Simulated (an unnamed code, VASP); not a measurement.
Two plane-wave programs on Al3B2P5

```
Al B P
1.0
    -1.79035    9.23632    2.54624
     1.79035   -9.23632    2.54624
     1.79035    9.23632   -2.54624
Al B P
3 2 5
Cartesian
  0.0000 16.3924 -0.0097
  0.0000 9.2363 0.0184
  0.0000 2.0803 -0.0097
  0.0000 13.0976 -0.0744
  0.0000 5.3750 -0.0744
  0.0000 0.0000 4.0199
  1.7903 2.1308 1.4665
  0.0000 3.9412 3.6006
  1.7903 5.2951 1.0544
  1.7903 -2.1308 1.4665
```

Alike in both runs: functional PBE; k mesh 6 × 6 × 6; occupations gaussian, width 0.1 eV; no spin polarisation.

The unnamed code relaxed the structure, and its values are those at the end. VASP's run is a single point on that final structure, the one shown.

|  | VASP | unnamed code |
| --- | --- | --- |
| version | VASP 6.6.1 | unnamed code |
| potentials or method | VASP PAW PBE potentials, release 64 (Al, B, P) | scalar-relativistic, plane waves, PAW |
| plane-wave cutoff (eV) | 520 | 420 |
| valence electrons in the cell | 40 | 40 |

The unnamed code gave:

```
gap on the k mesh at the Fermi level (eV) : 0.58
least direct gap on the mesh (eV)         : 0.58
pressure (GPa)                            : 0.1
rms of the force components (eV/Å)        : 0.007
```

**Question.** Estimate VASP's values.

**Answer.** gap on the k mesh at the Fermi level (eV): 0.58; least direct gap on the mesh (eV): 0.58; pressure (GPa): 0.0; rms of the force components (eV/Å): 0.007.

Cost of the runs:

|  | unnamed code | VASP |
| --- | --- | --- |
| wall time | 34 s | not given |
| run on | 4 threads | 1 core |
| processor | Arm Neoverse V2 | Intel Xeon Platinum 8375C (Ice Lake) |
| launch command | `dft run input.yaml --threads 4 --pin off --max-ram 8192MiB --backend cpu --events-out ev --progress --plain --runs-dir out` | `mpirun -np 1 vasp_std > vasp.out` |

Each run was timed once on a shared host, so it is rough. The unnamed code's time covers its whole relaxation, of 6 steps. The unnamed code was a development build.
